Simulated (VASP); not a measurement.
O3F2, 10 atoms in the cell. It takes space group Pn-3m (No. 224, cubic). Conventional cell: a = 4.829 Å, b = 4.829 Å, c = 4.829 Å, α = 90.00°, β = 90.00°, γ = 90.00°. Within 2.8 Å of F (site symmetry -3m) lie 6 O at 2.09 Å. O (site symmetry -42m) has 4 F at 2.09 Å and 4 O at 2.41 Å within 2.8 Å. 

| Property | Result |
| --- | --- |
| Program | VASP 6.6.1 |
| Task | single point |
| Functional | PBE |
| Potentials or basis | VASP PAW PBE potentials, release 64 (F, O) |
| Cutoff | 520 eV |
| k mesh | 12 × 12 × 12 |
| Occupations | fermi-dirac, width 0.0612256 eV |
| Spin | no spin polarisation |
| Dipole correction | no |
| Further INCAR settings | ALGO = Normal; EDIFF = 1e-06; NBANDS = 43 |

Potentials or basis: VASP PAW PBE potentials, release 64 (F, O).

Run with:

```sh
$ cat potpaw_PBE.64/F/POTCAR potpaw_PBE.64/O/POTCAR > POTCAR
$ mpirun -np 1 vasp_std > vasp.out
```

Hardware: 1 thread of Intel(R) Xeon(R) Platinum 8488C (Sapphire Rapids) (shared host).

Problem. Estimate the wall time of this run.

Solution. Run time: 3.6 min on 1 thread of Intel(R) Xeon(R) Platinum 8488C (Sapphire Rapids), with other jobs on the host, peak memory 0.38 GiB. Counts: scf iterations 13, k points 84.
